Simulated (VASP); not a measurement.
# K3Pd (P6_3/mmc) in VASP: relaxation of cell and atoms with PBE

Aim: the relaxation of cell and atoms of K3Pd with PBE.

Everything below comes from runs of VASP 6.6.1. Logs are shortened: lines on timing, memory, paths and dates and some standing lists are left out, and cuts for length are marked.

### Step 1. The cell of the first run

The structure is hexagonal, space group P6_3/mmc (No. 194). The conventional cell has a = 8.092 Å, b = 8.092 Å, c = 5.590 Å, α = 90.00°, β = 90.00°, γ = 120.00°. K (site symmetry mm2) has 4 Pd at 3.47 to 4.06 Å and 8 K at 3.57 to 4.52 Å within 4.6 Å. Within 4.6 Å of Pd (site symmetry -6m2) lie 12 K at 3.47 to 4.06 Å.

### Step 2. Relaxation of cell and atoms, PBE

File INCAR:

```
PREC = Accurate
ENCUT = 600
EDIFF = 1E-7
ISMEAR = 0
SIGMA = 0.1
LREAL = False
LASPH = True
NELM = 80
ALGO = Fast
ISIF = 3
LWAVE = False
LCHARG = False
GGA = PE
IBRION = 2
NSW = 100
EDIFFG = -0.01
KPAR = 2
```

File KPOINTS:

```
regular mesh
0
Gamma
  6 6 8
```

File POSCAR:

```
K3Pd
1.0
    8.0916161573      0.0000000000      0.0000000000
   -4.0458080787      7.0075451499      0.0000000000
    0.0000000000      0.0000000000      5.5899362921
K Pd
6 2
Direct
    0.8137403954      0.6274807909      0.2500000000
    0.1862596046      0.8137403954      0.7500000000
    0.3725192091      0.1862596046      0.2500000000
    0.1862596046      0.3725192091      0.7500000000
    0.8137403954      0.1862596046      0.2500000000
    0.6274807909      0.8137403954      0.7500000000
    0.3333333333      0.6666666667      0.2500000000
    0.6666666667      0.3333333333      0.7500000000
```

Potentials or basis: VASP PAW PBE potentials, release 64 (K_sv, Pd).

The run is started by

```console
$ cat potpaw_PBE.64/K_sv/POTCAR potpaw_PBE.64/Pd/POTCAR > POTCAR
$ mpirun -np 2 vasp_std > vasp.out
```

OUTCAR:

```text
PREC = Accurate
   ENCUT = 600
   EDIFF = 1E-7
   ISMEAR = 0
   LREAL = False
   LASPH = True
   NELM = 80
   ISIF = 3
   GGA = PE
   IBRION = 2
   NSW = 100
   EDIFFG = -0.01

 ion  position               nearest neighbor table
   1  0.814  0.627  0.250-   8 3.47   8 3.47   3 3.57   5 3.57
   2  0.186  0.814  0.750-   7 3.47   7 3.47   6 3.57   4 3.57
   3  0.373  0.186  0.250-   8 3.47   8 3.47   1 3.57   5 3.57
   4  0.186  0.373  0.750-   7 3.47   7 3.47   6 3.57   2 3.57
   5  0.814  0.186  0.250-   8 3.47   8 3.47   3 3.57   1 3.57
   6  0.627  0.814  0.750-   7 3.47   7 3.47   4 3.57   2 3.57
   7  0.333  0.667  0.250-   2 3.47   2 3.47   6 3.47   6 3.47   4 3.47   4 3.47
   8  0.667  0.333  0.750-   5 3.47   5 3.47   3 3.47   3 3.47   1 3.47   1 3.47

  LATTYP: Found a hexagonal cell.
 ALAT       =     8.0916161573
 C/A-ratio  =     0.6908306305

  Lattice vectors:

 A1 = (   8.0916161573,   0.0000000000,   0.0000000000)
 A2 = (  -4.0458080787,   7.0075451499,   0.0000000000)
 A3 = (   0.0000000000,   0.0000000000,   5.5899362921)

Analysis of symmetry for initial positions (statically):
=====================================================================
 Subroutine PRICEL returns:
 Original cell was already a primitive cell.

 Routine SETGRP: Setting up the symmetry group for a
 hexagonal supercell.

 Subroutine GETGRP returns: Found 24 space group operations
 (whereof 12 operations were pure point group operations)
 out of a pool of 24 trial point group operations.

The static configuration has the point symmetry D_3d.
 The point group associated with its full space group is D_6h.

Analysis of symmetry for dynamics (positions and initial velocities):
=====================================================================
 Subroutine PRICEL returns:
 Original cell was already a primitive cell.

 Routine SETGRP: Setting up the symmetry group for a
 hexagonal supercell.

 Subroutine GETGRP returns: Found 24 space group operations
 (whereof 12 operations were pure point group operations)
 out of a pool of 24 trial point group operations.

The dynamic configuration has the point symmetry D_3d.
 The point group associated with its full space group is D_6h.

 Subroutine INISYM returns: Found 24 space group operations
 (whereof 12 operations are pure point group operations),
 and found     1 'primitive' translations

----------------------------------------------------------------------------------------

                                     Primitive cell

  volume of cell :     316.9626

  direct lattice vectors                    reciprocal lattice vectors
     8.091616157  0.000000000  0.000000000     0.123584706  0.071351663  0.000000000
    -4.045808079  7.007545150  0.000000000     0.000000000  0.142703326  0.000000000
     0.000000000  0.000000000  5.589936292     0.000000000  0.000000000  0.178892915

  length of vectors
     8.091616157  8.091616157  5.589936292     0.142703326  0.142703326  0.178892915

  position of ions in fractional coordinates (direct lattice)
     0.813740395  0.627480791  0.250000000
     0.186259605  0.813740395  0.750000000
     0.372519209  0.186259605  0.250000000
     0.186259605  0.372519209  0.750000000
     0.813740395  0.186259605  0.250000000
     0.627480791  0.813740395  0.750000000
     0.333333333  0.666666667  0.250000000
     0.666666667  0.333333333  0.750000000

  ion indices of the primitive-cell ions
   primitive index   ion index
                 1           1
                 2           2
                 3           3
                 4           4
                 5           5
                 6           6
                 7           7
                 8           8

----------------------------------------------------------------------------------------

 KPOINTS: regular mesh

Automatic generation of k-mesh.
 Grid dimensions read from file:
 generate k-points for:    6    6    8

 Generating k-lattice:

  Cartesian coordinates                     Fractional coordinates (reciprocal lattice)
     0.020597451  0.011891944  0.000000000     0.166666667  0.000000000  0.000000000
     0.000000000  0.023783888  0.000000000     0.000000000  0.166666667  0.000000000
     0.000000000  0.000000000  0.022361614     0.000000000  0.000000000  0.125000000

  Length of vectors
     0.023783888  0.023783888  0.022361614

  Shift w.r.t. Gamma in fractional coordinates (k-lattice)
     0.000000000  0.000000000  0.000000000

 Subroutine IBZKPT returns following result:
 ===========================================

 Found     35 irreducible k-points:

 Following reciprocal coordinates:
            Coordinates               Weight
  0.000000  0.000000  0.000000      1.000000
  0.166667  0.000000  0.000000      6.000000
  0.333333  0.000000  0.000000      6.000000
  0.500000  0.000000  0.000000      3.000000
  0.166667  0.166667  0.000000      6.000000
  0.333333  0.166667  0.000000     12.000000
[... 16 lines left out ...]
  0.166667  0.000000  0.375000     12.000000
  0.333333  0.000000  0.375000     12.000000
 [... further k-points ...]
   k-points           NKPTS =     35   k-points in BZ     NKDIM =     35   number of bands    NBANDS=     44
   number of dos      NEDOS =    301   number of ions     NIONS =      8
   total plane-waves  NPLWV = 235200
   dimension x,y,z NGX =    70 NGY =   70 NGZ =   48
   dimension x,y,z NGXF=   140 NGYF=  140 NGZF=   96
   ions per type =               6   2
   NGX,Y,Z   is equivalent  to a cutoff of  14.38, 14.38, 14.28 a.u.
   NGXF,Y,Z  is equivalent  to a cutoff of  28.76, 28.76, 28.55 a.u.
 SYSTEM =  unknown system
   PREC   = accura    normal or accurate (medium, high low for compatibility)
   ISTART =      0    job   : 0-new  1-cont  2-samecut
   ICHARG =      2    charge: 1-file 2-atom 10-const
   ISPIN  =      1    spin polarized calculation?
   LNONCOLLINEAR =      F non collinear calculations
   LSORBIT =      F    spin-orbit coupling
   LASPH  =      T    aspherical Exc in radial PAW
   ENCUT  =  600.0 eV  44.10 Ry    6.64 a.u.  16.16 16.16 11.16*2*pi/ulx,y,z
   NELM   =     80;   NELMIN=  2; NELMDL= -5     # of ELM steps
   EDIFF  = 0.1E-06   stopping-criterion for ELM
   LREAL  =      F    real-space projection
   EDIFFG = -.1E-01   stopping-criterion for IOM
   NSW    =    100    number of steps for IOM
   IBRION =      2    ionic relax: 0-MD 1-quasi-New 2-CG
   NFREE  =      1    steps in history (QN), initial steepest desc. (CG)
   ISIF   =      3    stress and relaxation
   ISYM   =      2    0-nonsym 1-usesym 2-fastsym
   POTIM  = 0.5000    time-step for ionic-motion
   TEBEG  =    0.0;   TEEND  =   0.0 temperature during run
   PSTRESS=    0.0 pullay stress
   NELECT =      74.0000    total number of electrons
   NUPDOWN=      -1.0000    fix difference up-down
   EMIN   =  10.00;   EMAX   =-10.00  energy-range for DOS
   EFERMI =   0.00;   METHOD = LEGACY
   ISMEAR =     0;   SIGMA  =   0.10  broadening in eV -4-tet -1-fermi 0-gaus
   EFERMI_NEDOS =   21; number of points for ismear=-14 and -15
   IALGO  =     68    algorithm
   IMIX   =      4    mixing-type and parameters
     AMIX     =   0.40;   BMIX     =  1.00
     AMIX_MAG =   1.60;   BMIX_MAG =  1.00
  volume/ion in A,a.u.               =      39.62       267.37
  Fermi-wavevector in a.u.,A,eV,Ry     =   1.008052  1.904941 13.825803  1.016168
  Thomas-Fermi vector in A             =   2.140894
   LORBIT       =      0    0 simple, 1 ext, 2 COOP (PROOUT), +10 PAW based schemes
   GGA     = PE    functional components
   LHFCALC =     F    Hartree Fock is set to
   AEXX    =    0.0000 exact exchange contribution
   IVDW    =     0    specifies the selected vdW correction
   LEPSILON=     F    determine dielectric tensor
   LRPA    =     F    only Hartree local field effects (RPA)
 conjugate gradient relaxation of ions
 non-spin polarized calculation
 RMM-DIIS sequential band-by-band and
 Gauss-broadening in eV      SIGMA  =   0.10
  energy-cutoff  :      600.00
  volume of cell :      316.96
 maximum number of plane-waves:     10600
 NGX is ok and might be reduce to    70

--------------------------------------- Ionic step        1  -------------------------------------------

 number of electron      74.0000004 magnetization

 Free energy of the ion-electron system (eV)
  ---------------------------------------------------
  ext. energy  EPLUGINS =         0.00000000
  ---------------------------------------------------
  free energy    TOTEN  =       -15.70226020 eV

  energy without entropy =      -15.68538981  energy(sigma->0) =      -15.69382501

------------------------ aborting loop because EDIFF is reached ----------------------------------------

  FORCE on cell =-STRESS in cart. coord.  units (eV):
  Direction    XX          YY          ZZ          XY          YZ          ZX
  --------------------------------------------------------------------------------------
  -------------------------------------------------------------------------------------
  Total        0.7029361      0.7029361      0.3099777     -0.0000000     -0.0000000      0.0000000
  in kB        3.5531896      3.5531896      1.5668702     -0.0000000     -0.0000000      0.0000000
  external PRESSURE =       2.8910831 kB  Pullay stress =       0.0000000 kB
[... 107 lines left out ...]
  FREE ENERGIE OF THE ION-ELECTRON SYSTEM (eV)
  ---------------------------------------------------
  free  energy   TOTEN  =       -15.7126931701 eV

  energy  without entropy=      -15.6959985183  energy(sigma->0) =      -15.70434584

[... ionic steps 4 to 7 ...]

--------------------------------------- Ionic step        8  -------------------------------------------

 number of electron      74.0000003 magnetization

------------------------ aborting loop because EDIFF is reached ----------------------------------------

  FORCE on cell =-STRESS in cart. coord.  units (eV):
  Direction    XX          YY          ZZ          XY          YZ          ZX
  --------------------------------------------------------------------------------------
  -------------------------------------------------------------------------------------
  Total        0.0435632      0.0435632      0.0847900     -0.0000000      0.0000000      0.0000000
  in kB        0.2124778      0.2124778      0.4135596     -0.0000000      0.0000000      0.0000000
  external PRESSURE =       0.2795051 kB  Pullay stress =       0.0000000 kB
[... 69 lines left out ...]
  energy  without entropy=      -15.7036651319  energy(sigma->0) =      -15.71153186

--------------------------------------- Ionic step       10  -------------------------------------------

 number of electron      73.9999997 magnetization

 Free energy of the ion-electron system (eV)
  ---------------------------------------------------
  ext. energy  EPLUGINS =         0.00000000
  ---------------------------------------------------
  free energy    TOTEN  =       -15.72194630 eV

  energy without entropy =      -15.70610039  energy(sigma->0) =      -15.71402335

 E-fermi :   1.2264     XC(G=0):  -7.2071

 val. band max:        1.2090087649   @ k =   0.1667   0.0000   0.2500
 cond. band min:       1.2330741931   @ k =   0.1667   0.1667   0.5000
 fundamental gap:      0.0240654283
 Fermi energy:         1.2263555249

 k-point     1 :       0.0000    0.0000    0.0000
  band No.  band energies     occupation
      1     -30.5504      2.00000
      2     -30.5185      2.00000
      3     -30.5185      2.00000
      4     -30.5175      2.00000
      5     -30.5026      2.00000
      6     -30.5026      2.00000
[... 1117 lines left out ...]
     43       3.0540      0.00000
     44       3.3238      0.00000

 [... further k-points ...]

------------------------ aborting loop because EDIFF is reached ----------------------------------------

  FORCE on cell =-STRESS in cart. coord.  units (eV):
  Direction    XX          YY          ZZ          XY          YZ          ZX
  --------------------------------------------------------------------------------------
  -------------------------------------------------------------------------------------
  Total       -0.0043995     -0.0043995     -0.0198283      0.0000000      0.0000000      0.0000000
  in kB       -0.0211381     -0.0211381     -0.0952680      0.0000000      0.0000000      0.0000000
  external PRESSURE =      -0.0458480 kB  Pullay stress =       0.0000000 kB
[... 23 lines left out ...]
  FREE ENERGIE OF THE ION-ELECTRON SYSTEM (eV)
  ---------------------------------------------------
  free  energy   TOTEN  =       -15.7219463047 eV

  energy  without entropy=      -15.7061003864  energy(sigma->0) =      -15.71402335

 reached required accuracy - stopping structural energy minimisation
```

Wall time 65 min (2 MPI ranks of AMD EPYC 9R45 (Zen 5), shared host); peak memory 0.86 GiB.

Results:

```yaml
Free_energy: -15.7219 eV
Relaxed_volume: 41.68 Å³/atom
Relaxed_cell: a = 8.407 Å, b = 8.407 Å, c = 5.448 Å, α = 90.00°, β = 90.00°, γ = 120.00°
Space_group_after_relaxing_to_0.1_Å: P6_3/mmc (No. 194)
Energy_gained_by_relaxing: 2.5 meV/atom
Ionic_steps: 10
Pressure_after_relaxing: 0.0 GPa
Largest_force_after_relaxing: 0.006 eV/Å
Band_gap_on_the_k_mesh: zero (bands 37 and 38 overlap by 0.42 eV)
```

Forces on the atoms (eV/Å):
```
K    0.000 -0.006  0.000
K    0.005 -0.003  0.000
K    0.005  0.003  0.000
K    0.000  0.006  0.000
K   -0.005  0.003  0.000
K   -0.005 -0.003  0.000
Pd   0.000  0.000  0.000
Pd   0.000  0.000  0.000
```

Step by step:
| step | energy change (eV) | largest force (eV/Å) | pressure (GPa) | volume (Å³) |
| --- | --- | --- | --- | --- |
| 1 | 0.0000 | 0.0283 | 0.29 | 316.96 |
| 2 | -0.0056 | 0.0159 | 0.18 | 320.25 |
| 3 | -0.0104 | 0.0083 | -0.01 | 327.01 |
| 4 | -0.0105 | 0.0101 | -0.04 | 327.54 |
| 5 | -0.0117 | 0.0148 | -0.02 | 327.68 |
| 6 | -0.0143 | 0.0286 | 0.00 | 328.07 |
| 7 | -0.0149 | 0.0556 | 0.05 | 328.75 |
| 8 | -0.0154 | 0.0440 | 0.03 | 328.49 |
| 9 | -0.0171 | 0.0349 | 0.02 | 329.74 |
| 10 | -0.0197 | 0.0059 | 0.00 | 333.46 |

Final structure:
```cif
data_structure
_symmetry_space_group_name_H-M 'P 1'
_symmetry_Int_Tables_number 1
_cell_length_a 8.4067
_cell_length_b 8.4067
_cell_length_c 5.4484
_cell_angle_alpha 90.000
_cell_angle_beta 90.000
_cell_angle_gamma 120.000
_cell_volume 333.46
loop_
_atom_site_label
_atom_site_type_symbol
_atom_site_fract_x
_atom_site_fract_y
_atom_site_fract_z
_atom_site_occupancy
K1 K 0.81189 0.62377 0.25000 1
K2 K 0.18811 0.81189 0.75000 1
K3 K 0.37623 0.18811 0.25000 1
K4 K 0.18811 0.37623 0.75000 1
K5 K 0.81189 0.18811 0.25000 1
K6 K 0.62377 0.81189 0.75000 1
Pd1 Pd 0.33333 0.66667 0.25000 1
Pd2 Pd 0.66667 0.33333 0.75000 1
```

The gap in the log of VASP goes by the Fermi energy; the results here count the filled bands.